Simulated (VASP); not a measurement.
A run of VASP 6.6.1 is set up as follows.

Contents of INCAR:

```
  ALGO = Normal
  EDIFF = 1E-6
  ENCUT = 500
  GGA = PE
  GGA_COMPAT = F
  ISIF = 2
  ISMEAR = 0
  IVDW = 12
  LASPH = T
  LCHARG = F
  LREAL = F
  LWAVE = F
  NBANDS = 11
  NELM = 120
  PREC = Accurate
  SIGMA = 0.02
```

Contents of KPOINTS:

```
k-points
0
Gamma
  12 12 12
```

The input POSCAR:

```
Si
1.0
    0.0000000000      2.7105460871      2.7105460871
    2.7105460871      0.0000000000      2.7105460871
    2.7105460871      2.7105460871      0.0000000000
Si
2
Direct
    0.0000000000      0.0000000000      0.0000000000
    0.2500000000      0.2500000000      0.2500000000
```

Potentials or basis: VASP PAW PBE potentials, release 64 (Si).

Run with:

```bash
$ cat potpaw_PBE.64/Si/POTCAR > POTCAR
$ mpirun -np 1 vasp_std > vasp.out
```

**Question.** What does it give for the pressure?

**Answer.** -0.1 GPa.

**Question.** What does it give for the band gap on the k mesh?

**Answer.** 0.56 eV (least direct gap 2.57 eV).

A k mesh can miss the band edges.

The PBE+D3(BJ) single point behind this (2 atoms in its input) took 38 s on one MPI rank of Intel Xeon 8481C. The host was shared with other jobs, which can slow a run.
